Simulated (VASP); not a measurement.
Here is a VASP 6.6.1 calculation.

The input INCAR:

```
SYSTEM = PtI2Cl6
ALGO = Normal
EDIFF = 1E-6
ENCUT = 500
GGA = PE
GGA_COMPAT = .False.
ISIF = 2
ISMEAR = -1
LASPH = .True.
LCHARG = .False.
LREAL = .False.
LWAVE = .False.
NBANDS = 43
NELM = 120
PREC = Accurate
SIGMA = 0.1
```

File KPOINTS:

```
k-points
0
Gamma
  6 6 6
  0 0 0
```

File POSCAR:

```
PtI2Cl6
1.0
    0.0000000000      5.0877250000      5.0877250000
    5.0877250000      0.0000000000      5.0877250000
    5.0877250000      5.0877250000      0.0000000000
Pt I Cl
1 2 6
Direct
    0.0000000000      0.0000000000      0.0000000000
    0.2500000000      0.2500000000      0.2500000000
    0.7500000000      0.7500000000      0.7500000000
    0.7700000000      0.2300000000      0.2300000000
    0.2300000000      0.7700000000      0.2300000000
    0.2300000000      0.7700000000      0.7700000000
    0.7700000000      0.2300000000      0.7700000000
    0.2300000000      0.2300000000      0.7700000000
    0.7700000000      0.7700000000      0.2300000000
```

Potentials or basis: VASP PAW PBE potentials, release 64 (Pt, I, Cl).

The run is started by

```bash
$ cat potpaw_PBE.64/Pt/POTCAR potpaw_PBE.64/I/POTCAR potpaw_PBE.64/Cl/POTCAR > POTCAR
$ mpirun -np 1 vasp_std > vasp.out
```

Question: Estimate the pressure.

Answer: -1.0 GPa.

Question: What does it give for the largest force?

Answer: 0.218 eV/Å.

Question: Predict the band gap on the k mesh.

Answer: Zero (bands 33 and 34 overlap by 0.57 eV).

Forces on the atoms (eV/Å):
```
Pt   0.000  0.000  0.000
I    0.000  0.000  0.000
I    0.000  0.000  0.000
Cl  -0.218  0.000  0.000
Cl   0.000 -0.218  0.000
Cl   0.218  0.000  0.000
Cl   0.000  0.218  0.000
Cl   0.000  0.000 -0.218
Cl   0.000  0.000  0.218
```

Caveat: spin-orbit coupling is left out, which moves the levels of the heavy elements.

The PBE single point behind this (9 atoms in its input) took 3.5 min on one MPI rank of Intel Xeon (Emerald Rapids). The host was shared with other jobs.
